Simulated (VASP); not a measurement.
Here is a VASP 6.6.1 calculation.

The input INCAR:

```
SYSTEM = Hf4Br
ALGO     = Normal         ! electronic algorithm
EDIFF    = 1E-6           ! SCF threshold, eV
ENCUT    = 520            ! plane-wave cutoff, eV
GGA      = PE             ! functional
ISIF     = 2              ! what is computed and relaxed
ISMEAR   = 0              ! smearing method
LASPH    = .True.         ! aspherical terms in the spheres
LCHARG   = .False.        ! write CHGCAR
LREAL    = .False.        ! projectors in reciprocal space
LWAVE    = .False.        ! write WAVECAR
NBANDS   = 32             ! bands
NELM     = 100            ! most SCF steps
PREC     = Accurate       ! precision mode
SIGMA    = 0.1            ! smearing width, eV
```

File KPOINTS:

```
k-points
0
Gamma
  6 6 12
  0 0 0
```

POSCAR

```
Hf4Br
1.0
    4.1332273635     -4.2630701978      0.0000000000
    4.1332273635      4.2630701978      0.0000000000
    0.0000000000      0.0000000000      3.3094687502
Hf Br
4 1
Direct
    0.7332440273      0.2667559727      0.5000000000
    0.2667559727      0.7332440273      0.5000000000
    0.3134697197      0.3134697197      0.0000000000
    0.6865302803      0.6865302803      0.0000000000
    0.0000000000      0.0000000000      0.0000000000
```

Potentials or basis: VASP PAW PBE potentials, release 64 (Hf_pv, Br).

Command:

```bash
$ cat potpaw_PBE.64/Hf_pv/POTCAR potpaw_PBE.64/Br/POTCAR > POTCAR
$ mpirun -np 1 vasp_std > vasp.out
```

Q: What does it give for the pressure?

A: -0.5 GPa.

Q: Estimate the band gap on the k mesh.

A: Zero (an odd number of electrons rules out a gap without spin polarisation).

Q: Estimate the largest force.

A: 0.029 eV/Å.

Forces in eV/Å, atoms in the order of the input:
```
Hf   0.000  0.020  0.000
Hf   0.000 -0.020  0.000
Hf   0.029  0.000  0.000
Hf  -0.029  0.000  0.000
Br   0.000  0.000  0.000
```

Caveat: spin-orbit coupling is left out, which moves the levels of the heavy elements.

A run of the PBE single point behind this (5 atoms in its input) took 3.9 min of wall time on one MPI rank of Intel Xeon Platinum 8259CL (Skylake/Cascade Lake). The host was shared with other jobs.
